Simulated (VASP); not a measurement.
# NaHF2 in VASP: a series of runs

Runs on NaHF2. Level: PBEsol. Tasks: single point, relaxation of cell and atoms, relaxation of the atoms.

Everything below comes from runs of VASP 6.6.1. Logs are shortened: lines on timing, memory, paths and dates and some standing lists are left out, and cuts for length are marked.

### Step 1. The cell of the first run

The typed cell holds 4 atoms: a = 5.013 Å, b = 4.993 Å, c = 4.989 Å, α = 40.69°, β = 40.79°, γ = 40.68°.

### Step 2. Single point, PBEsol (equal xy, yz and zx engineering shears of +0.5 %)

Contents of INCAR:

```
PREC = Accurate ; ENCUT = 520
EDIFF = 1E-6 ; ISMEAR = 0
SIGMA = 0.01 ; LREAL = F
LASPH = T ; NELM = 100
ALGO = Normal ; ISIF = 2
LWAVE = F ; LCHARG = T
GGA = PS ; LELF = T
LVHAR = T ; NBANDS = 19
```

Contents of KPOINTS:

```
Automatic mesh
0
Gamma
  8 8 8
```

Contents of POSCAR:

```
NaHF2
1.0
    1.7530425643      1.0198545608      4.5841540256
   -1.7251357656      1.0111591150      4.5754585798
    0.0064229224     -1.9966839547      4.5722758257
Na H F
1 1 2
Direct
    0.0000000000      0.0000000000      0.0000000000
    0.5000000000      0.5000000000      0.5000000000
    0.4152395631      0.4167100682      0.4185045117
    0.5847604369      0.5832899318      0.5814954883
```

Potentials or basis: VASP PAW PBE potentials, release 64 (Na_pv, H, F).

On the command line:

```sh
cat potpaw_PBE.64/Na_pv/POTCAR potpaw_PBE.64/H/POTCAR potpaw_PBE.64/F/POTCAR > POTCAR
mpirun -np 1 vasp_std > vasp.out
```

OUTCAR:

```text
PREC = Accurate
   ENCUT = 520
   EDIFF = 1E-6
   ISMEAR = 0
   LREAL = F
   LASPH = T
   NELM = 100
   ISIF = 2
   GGA = PS

 ion  position               nearest neighbor table
   1  0.000  0.000  0.000-   4 2.31   3 2.31   3 2.31   4 2.31   4 2.31   3 2.31
   2  0.500  0.500  0.500-   3 1.14   4 1.14
   3  0.415  0.417  0.419-   2 1.14   1 2.31   1 2.31   1 2.31
   4  0.585  0.583  0.581-   2 1.14   1 2.31   1 2.31   1 2.31

  LATTYP: Found a triclinic cell.
 ALAT       =     6.0113456609
 B/A-ratio  =     0.5786059003
 C/A-ratio  =     0.8299702144
 COS(alpha) =     0.0025779131
 COS(beta)  =     0.2016207826
 COS(gamma) =     0.8654003130

  Lattice vectors:

 A1 = (   5.2097370179,  -2.9991476239,   0.0055126917)
 A2 = (   3.4781783299,   0.0086954458,   0.0086954458)
 A3 = (   0.0064229224,  -1.9966839547,   4.5722758257)

Analysis of symmetry for initial positions (statically):
=====================================================================
 Subroutine PRICEL returns:
 Original cell was already a primitive cell.

 Routine SETGRP: Setting up the symmetry group for a
 triclinic supercell.

 Subroutine GETGRP returns: Found  2 space group operations
 (whereof  2 operations were pure point group operations)
 out of a pool of  2 trial point group operations.

The static configuration has the point symmetry S_2 .

Analysis of symmetry for dynamics (positions and initial velocities):
=====================================================================
 Subroutine PRICEL returns:
 Original cell was already a primitive cell.

 Routine SETGRP: Setting up the symmetry group for a
 triclinic supercell.

 Subroutine GETGRP returns: Found  2 space group operations
 (whereof  2 operations were pure point group operations)
 out of a pool of  2 trial point group operations.

The dynamic configuration has the point symmetry S_2 .

 Subroutine INISYM returns: Found  2 space group operations
 (whereof  2 operations are pure point group operations),
 and found     1 'primitive' translations

----------------------------------------------------------------------------------------

                                     Primitive cell

  volume of cell :      47.9551

  direct lattice vectors                    reciprocal lattice vectors
     1.753042564  1.019854561  4.584154026     0.286914851  0.165095621  0.071693170
    -1.725135766  1.011159115  4.575458580    -0.288105964  0.166529588  0.073127137
     0.006422922 -1.996683955  4.572275826     0.000646295 -0.332170029  0.073652005

  length of vectors
     5.012756695  4.993331291  4.989237847     0.338698400  0.340712091  0.340238098

  position of ions in fractional coordinates (direct lattice)
     0.000000000  0.000000000  0.000000000
     0.500000000  0.500000000  0.500000000
     0.415239563  0.416710068  0.418504512
     0.584760437  0.583289932  0.581495488

  ion indices of the primitive-cell ions
   primitive index   ion index
                 1           1
                 2           2
                 3           3
                 4           4

----------------------------------------------------------------------------------------

 KPOINTS: Automatic mesh

Automatic generation of k-mesh.
 Grid dimensions read from file:
 generate k-points for:    8    8    8

 Generating k-lattice:

  Cartesian coordinates                     Fractional coordinates (reciprocal lattice)
     0.035864356  0.020636953  0.008961646     0.125000000  0.000000000 -0.000000000
    -0.036013246  0.020816199  0.009140892     0.000000000  0.125000000 -0.000000000
     0.000080787 -0.041521254  0.009206501     0.000000000  0.000000000  0.125000000

  Length of vectors
     0.042337300  0.042589011  0.042529762

  Shift w.r.t. Gamma in fractional coordinates (k-lattice)
     0.000000000  0.000000000  0.000000000

 Subroutine IBZKPT returns following result:
 ===========================================

 Found    260 irreducible k-points:

 Following reciprocal coordinates:
            Coordinates               Weight
  0.000000  0.000000  0.000000      1.000000
  0.125000  0.000000  0.000000      2.000000
  0.250000  0.000000  0.000000      2.000000
  0.375000  0.000000 -0.000000      2.000000
  0.500000  0.000000  0.000000      1.000000
  0.000000  0.125000 -0.000000      2.000000
[... 16 lines left out ...]
  0.125000  0.375000 -0.000000      2.000000
  0.250000  0.375000 -0.000000      2.000000
 [... further k-points ...]
   k-points           NKPTS =    260   k-points in BZ     NKDIM =    260   number of bands    NBANDS=     19
   number of dos      NEDOS =    301   number of ions     NIONS =      4
   total plane-waves  NPLWV =  64000
   dimension x,y,z NGX =    40 NGY =   40 NGZ =   40
   dimension x,y,z NGXF=    80 NGYF=   80 NGZF=   80
   ions per type =               1   1   2
   NGX,Y,Z   is equivalent  to a cutoff of  13.27, 13.32, 13.33 a.u.
   NGXF,Y,Z  is equivalent  to a cutoff of  26.53, 26.63, 26.66 a.u.
 SYSTEM =  unknown system
   PREC   = accura    normal or accurate (medium, high low for compatibility)
   ISTART =      0    job   : 0-new  1-cont  2-samecut
   ICHARG =      2    charge: 1-file 2-atom 10-const
   ISPIN  =      1    spin polarized calculation?
   LNONCOLLINEAR =      F non collinear calculations
   LSORBIT =      F    spin-orbit coupling
   LASPH  =      T    aspherical Exc in radial PAW
   ENCUT  =  520.0 eV  38.22 Ry    6.18 a.u.   9.32  9.28  9.28*2*pi/ulx,y,z
   NELM   =    100;   NELMIN=  2; NELMDL= -5     # of ELM steps
   EDIFF  = 0.1E-05   stopping-criterion for ELM
   LREAL  =      F    real-space projection
   EDIFFG = 0.1E-04   stopping-criterion for IOM
   NSW    =      0    number of steps for IOM
   IBRION =     -1    ionic relax: 0-MD 1-quasi-New 2-CG
   NFREE  =      0    steps in history (QN), initial steepest desc. (CG)
   ISIF   =      2    stress and relaxation
   ISYM   =      2    0-nonsym 1-usesym 2-fastsym
   POTIM  = 0.5000    time-step for ionic-motion
   TEBEG  =    0.0;   TEEND  =   0.0 temperature during run
   PSTRESS=    0.0 pullay stress
   NELECT =      22.0000    total number of electrons
   NUPDOWN=      -1.0000    fix difference up-down
   EMIN   =  10.00;   EMAX   =-10.00  energy-range for DOS
   EFERMI =   0.00;   METHOD = LEGACY
   ISMEAR =     0;   SIGMA  =   0.01  broadening in eV -4-tet -1-fermi 0-gaus
   EFERMI_NEDOS =   21; number of points for ismear=-14 and -15
   IALGO  =     38    algorithm
   IMIX   =      4    mixing-type and parameters
     AMIX     =   0.40;   BMIX     =  1.00
     AMIX_MAG =   1.60;   BMIX_MAG =  1.00
  volume/ion in A,a.u.               =      11.99        80.90
  Fermi-wavevector in a.u.,A,eV,Ry     =   1.262614  2.385995 21.690333  1.594195
  Thomas-Fermi vector in A             =   2.396013
   LORBIT       =      0    0 simple, 1 ext, 2 COOP (PROOUT), +10 PAW based schemes
   GGA     = PS    functional components
   LHFCALC =     F    Hartree Fock is set to
   AEXX    =    0.0000 exact exchange contribution
   IVDW    =     0    specifies the selected vdW correction
   LEPSILON=     F    determine dielectric tensor
   LRPA    =     F    only Hartree local field effects (RPA)
 non-spin polarized calculation
 Gauss-broadening in eV      SIGMA  =   0.01
  energy-cutoff  :      520.00
  volume of cell :       47.96
 maximum number of plane-waves:      1311
 NGX is ok and might be reduce to    40
   NGX = 19   NGY = 19   NGZ = 19

 number of electron      22.0000003 magnetization

 Free energy of the ion-electron system (eV)
  ---------------------------------------------------
  ext. energy  EPLUGINS =         0.00000000
  ---------------------------------------------------
  free energy    TOTEN  =       -17.70285826 eV

  energy without entropy =      -17.70285826  energy(sigma->0) =      -17.70285826

 E-fermi :  -3.8616     XC(G=0):  -8.1729

 val. band max:       -3.9507997614   @ k =   0.5000   0.5000   0.5000
 cond. band min:       2.9242049122   @ k =   0.0000   0.0000   0.0000
 fundamental gap:      6.8750046736
 Fermi energy:        -3.8616093420

 k-point     1 :       0.0000    0.0000    0.0000
  band No.  band energies     occupation
      1     -24.3390      2.00000
      2     -23.2543      2.00000
      3     -22.2328      2.00000
      4     -22.2321      2.00000
      5     -22.0285      2.00000
      6      -8.8834      2.00000
[... 11 lines left out ...]
     18      17.0442      0.00000
     19      17.1080      0.00000

 k-point     2 :       0.1250    0.0000    0.0000
  band No.  band energies     occupation
      1     -24.3410      2.00000
      2     -23.2275      2.00000
      3     -22.2354      2.00000
      4     -22.2216      2.00000
      5     -22.0569      2.00000
      6      -8.8332      2.00000
[... 11 lines left out ...]
     18      15.9907      0.00000
     19      16.7780      0.00000

 k-point     3 :       0.2500    0.0000    0.0000
  band No.  band energies     occupation
      1     -24.3467      2.00000
      2     -23.1567      2.00000
      3     -22.2416      2.00000
      4     -22.2018      2.00000
      5     -22.1260      2.00000
      6      -8.7085      2.00000
[... 11 lines left out ...]
     18      15.2863      0.00000
     19      16.2955      0.00000

 k-point     4 :       0.3750    0.0000   -0.0000
  band No.  band energies     occupation
      1     -24.3519      2.00000
      2     -23.0730      2.00000
      3     -22.2478      2.00000
      4     -22.2405      2.00000
      5     -22.1492      2.00000
      6      -8.5781      2.00000
[... 11 lines left out ...]
     18      15.3601      0.00000
     19      16.0006      0.00000

 k-point     5 :       0.5000    0.0000    0.0000
  band No.  band energies     occupation
      1     -24.3538      2.00000
      2     -23.0324      2.00000
      3     -22.2796      2.00000
      4     -22.2504      2.00000
      5     -22.1415      2.00000
      6      -8.5221      2.00000
[... 11 lines left out ...]
     18      15.3707      0.00000
     19      15.9154      0.00000

 k-point     6 :       0.0000    0.1250   -0.0000
  band No.  band energies     occupation
      1     -24.3405      2.00000
      2     -23.2278      2.00000
      3     -22.2349      2.00000
      4     -22.2221      2.00000
      5     -22.0572      2.00000
      6      -8.8326      2.00000
[... 11 lines left out ...]
     18      15.9922      0.00000
     19      16.7197      0.00000

 k-point     7 :       0.1250    0.1250   -0.0000
  band No.  band energies     occupation
      1     -24.3364      2.00000
      2     -23.2321      2.00000
      3     -22.2350      2.00000
      4     -22.2227      2.00000
      5     -22.0583      2.00000
      6      -8.8085      2.00000
[... 11 lines left out ...]
     18      15.5966      0.00000
     19      17.2489      0.00000

 k-point     8 :       0.2500    0.1250    0.0000
  band No.  band energies     occupation
      1     -24.3326      2.00000
      2     -23.1992      2.00000
      3     -22.2437      2.00000
      4     -22.2034      2.00000
      5     -22.0998      2.00000
      6      -8.7048      2.00000
[... 256 lines left out ...]
 k-point    20 :      -0.2500    0.2500   -0.0000
  band No.  band energies     occupation
      1     -24.3167      2.00000
      2     -23.1437      2.00000
      3     -22.2737      2.00000
      4     -22.1798      2.00000
      5     -22.1410      2.00000
      6      -8.5416      2.00000
[... 11 lines left out ...]
     18      14.3635      0.00000
     19      16.2749      0.00000

 k-point    21 :      -0.1250    0.2500   -0.0000
  band No.  band energies     occupation
      1     -24.3394      2.00000
      2     -23.1318      2.00000
      3     -22.2586      2.00000
      4     -22.1922      2.00000
      5     -22.1410      2.00000
      6      -8.6410      2.00000
[... 11 lines left out ...]
     18      15.0356      0.00000
     19      15.7043      0.00000

 k-point    22 :      -0.0000    0.3750   -0.0000
  band No.  band energies     occupation
      1     -24.3488      2.00000
      2     -23.0736      2.00000
      3     -22.2479      2.00000
      4     -22.2396      2.00000
      5     -22.1523      2.00000
      6      -8.5750      2.00000
[... 11 lines left out ...]
     18      15.2751      0.00000
     19      15.9056      0.00000

 k-point    23 :       0.1250    0.3750   -0.0000
  band No.  band energies     occupation
      1     -24.3283      2.00000
      2     -23.1435      2.00000
      3     -22.2575      2.00000
      4     -22.1810      2.00000
      5     -22.1574      2.00000
      6      -8.5753      2.00000
[... 11 lines left out ...]
     18      15.1439      0.00000
     19      15.8895      0.00000

 k-point    24 :       0.2500    0.3750   -0.0000
  band No.  band energies     occupation
      1     -24.2835      2.00000
      2     -23.2411      2.00000
      3     -22.2595      2.00000
      4     -22.2218      2.00000
      5     -22.0632      2.00000
      6      -8.5299      2.00000
[... 11 lines left out ...]
     18      15.4704      0.00000
     19      16.1785      0.00000

 [... further k-points ...]

------------------------ aborting loop because EDIFF is reached ----------------------------------------

  FORCE on cell =-STRESS in cart. coord.  units (eV):
  Direction    XX          YY          ZZ          XY          YZ          ZX
  --------------------------------------------------------------------------------------
  -------------------------------------------------------------------------------------
  Total       -0.0642832     -0.0692286      0.1029413     -0.0174011     -0.0082985     -0.0060324
  in kB       -2.1476960     -2.3129215      3.4392596     -0.5813695     -0.2772530     -0.2015428
  external PRESSURE =      -0.3404526 kB  Pullay stress =       0.0000000 kB

 VOLUME and BASIS-vectors are now :
 -----------------------------------------------------------------------------
  energy-cutoff  :      520.00
  volume of cell :       47.96
      direct lattice vectors                 reciprocal lattice vectors
     1.753042564  1.019854561  4.584154026     0.286914851  0.165095621  0.071693170
    -1.725135766  1.011159115  4.575458580    -0.288105964  0.166529588  0.073127137
     0.006422922 -1.996683955  4.572275826     0.000646295 -0.332170029  0.073652005

 POSITION                                       TOTAL-FORCE (eV/Angst)
 -----------------------------------------------------------------------------------
      0.00000      0.00000      0.00000         0.000000     -0.000000      0.000000
      0.01716      0.01716      6.86594         0.000000      0.000000      0.000000
      0.01174      0.00922      5.72368        -0.000403     -0.000564     -0.055166
      0.02259      0.02511      8.00821         0.000403      0.000564      0.055166
 -----------------------------------------------------------------------------------
    total drift:                                0.000000     -0.000000      0.000000

  FREE ENERGIE OF THE ION-ELECTRON SYSTEM (eV)
  ---------------------------------------------------
  free  energy   TOTEN  =       -17.7028582627 eV

  energy  without entropy=      -17.7028582627  energy(sigma->0) =      -17.70285826
```

Run time: 6.2 min. Hardware: 1 thread of Intel Xeon 6975P-C, shared host; peak memory 0.38 GiB.

What came out:

- Free energy: -17.7029 eV
- Pressure: 0.0 GPa
- Largest force: 0.055 eV/Å
- Band gap on the k mesh: 6.88 eV, indirect (least direct gap 7.05 eV)

Forces in eV/Å, atoms in the order of the input:
```
Na   0.000  0.000  0.000
H    0.000  0.000  0.000
F    0.000 -0.001 -0.055
F    0.000  0.001  0.055
```

Levels at points of the mesh, in eV from the valence-band top:
| k point | band 8 | band 9 | band 10 | band 11 | band 12 | band 13 | band 14 | band 15 |
| --- | --- | --- | --- | --- | --- | --- | --- | --- |
| (0.00, 0.00, 0.00) | -0.50 | -0.25 | -0.24 | -0.17 | 6.88 | 13.20 | 14.46 | 17.38 |
| (0.50, 0.00, 0.00) | -0.66 | -0.52 | -0.36 | -0.33 | 11.01 | 11.72 | 15.21 | 15.54 |
| (0.00, 0.50, 0.00) | -0.67 | -0.51 | -0.36 | -0.34 | 11.02 | 11.77 | 15.22 | 15.51 |
| (0.50, 0.50, 0.00) | -0.85 | -0.82 | -0.54 | -0.12 | 11.90 | 12.08 | 13.63 | 13.79 |
| (0.00, 0.00, 0.50) | -0.67 | -0.51 | -0.36 | -0.33 | 11.02 | 11.76 | 15.18 | 15.48 |
| (0.50, 0.00, 0.50) | -0.86 | -0.82 | -0.54 | -0.12 | 11.93 | 12.08 | 13.63 | 13.77 |
| (0.00, 0.50, 0.50) | -0.85 | -0.81 | -0.54 | -0.11 | 11.91 | 12.10 | 13.58 | 13.74 |
| (0.50, 0.50, 0.50) | -0.73 | -0.72 | -0.01 | 0.00 | 8.64 | 9.80 | 16.17 | 19.11 |

Caveat: the cell differs from its parent crystal (equal xy, yz and zx engineering shears of +0.5 %); the PAW data sets were made with another functional, which shifts forces and pressure a little. A k mesh can miss the band edges.

### Step 3. Relaxation of cell and atoms, PBEsol

Contents of INCAR:

```
ALGO = Normal
EDIFF = 1E-6
EDIFFG = -0.002
ENCUT = 600
GGA = PS
IBRION = 2
ISIF = 3
ISMEAR = -1
LASPH = T
LCHARG = F
LREAL = F
LWAVE = F
NELM = 60
NSW = 100
PREC = Accurate
SIGMA = 0.1
```

Contents of KPOINTS:

```
k-points
0
Gamma
  12 12 12
```

Contents of POSCAR:

```
NaHF2
1.0
    1.7370000000      1.0028574176      4.5833333333
   -1.7370000000      1.0028574176      4.5833333333
    0.0000000000     -2.0057148352      4.5833333333
Na H F
1 1 2
Direct
    0.0000000000      0.0000000000      0.0000000000
    0.5000000000      0.5000000000      0.5000000000
    0.4176000000      0.4176000000      0.4176000000
    0.5824000000      0.5824000000      0.5824000000
```

Potentials or basis: VASP PAW PBE potentials, release 64 (Na_pv, H, F).

On the command line:

```sh
cat potpaw_PBE.64/Na_pv/POTCAR potpaw_PBE.64/H/POTCAR potpaw_PBE.64/F/POTCAR > POTCAR
mpirun -np 1 vasp_std > vasp.out
```

Wall time 19 min (1 thread of Intel Xeon 6975P-C, shared host); peak memory 0.36 GiB.

Results (log left out):

```
Free energy                            : -17.7092 eV
Relaxed volume                         : 11.90 Å³/atom
Relaxed cell                           : a = 5.000 Å, b = 5.000 Å, c = 5.000 Å, α = 40.52°, β = 40.52°, γ = 40.52°
Space group after relaxing (to 0.05 Å) : R-3m (No. 166)
Energy gained by relaxing              : 1.0 meV/atom
Ionic steps                            : 10
Pressure after relaxing                : 0.0 GPa
Band gap on the k mesh                 : 6.90 eV, indirect (least direct gap 7.08 eV)
```

Step by step:
```tsv
step	energy change (eV)	largest force (eV/Å)	pressure (GPa)	volume (Å³)
1	0.0000	0.3380	0.41	47.90
2	0.0011	0.3340	-1.03	48.12
3	-0.0035	0.0157	-0.27	48.00
4	-0.0037	0.0106	-0.16	47.88
5	-0.0038	0.0087	-0.15	47.82
6	-0.0039	0.0047	-0.05	47.71
7	-0.0039	0.0028	-0.04	47.66
8	-0.0039	0.0012	0.07	47.55
9	-0.0039	0.0015	-0.04	47.62
10	-0.0039	0.0003	0.01	47.59
```

Final structure:
```
Na H F
1.0
     1.73135    0.99960    4.58275
    -1.73135    0.99960    4.58275
     0.00000   -1.99920    4.58275
Na H F
1 1 2
Direct
  0.00000 0.00000 0.00000
  0.50000 0.50000 0.50000
  0.41682 0.41682 0.41682
  0.58318 0.58318 0.58318
```

Levels at points of the mesh, in eV from the valence-band top:
```
           k point  band 8  band 9  band 10  band 11  band 12  band 13  band 14  band 15
(0.00, 0.00, 0.00)   -0.50   -0.24    -0.24    -0.18     6.90    13.23    14.47    17.35
(0.50, 0.00, 0.00)   -0.66   -0.52    -0.37    -0.33    11.06    11.81    15.25    15.57
(0.50, 0.50, 0.00)   -0.85   -0.83    -0.55    -0.12    11.97    12.14    13.66    13.81
(0.50, 0.50, 0.50)   -0.71   -0.71     0.00     0.00     8.66     9.84    16.15    19.27
```

Caveat: the PAW data sets were made with another functional, which shifts forces and pressure a little.

(Part 1 of 2 ends here.)
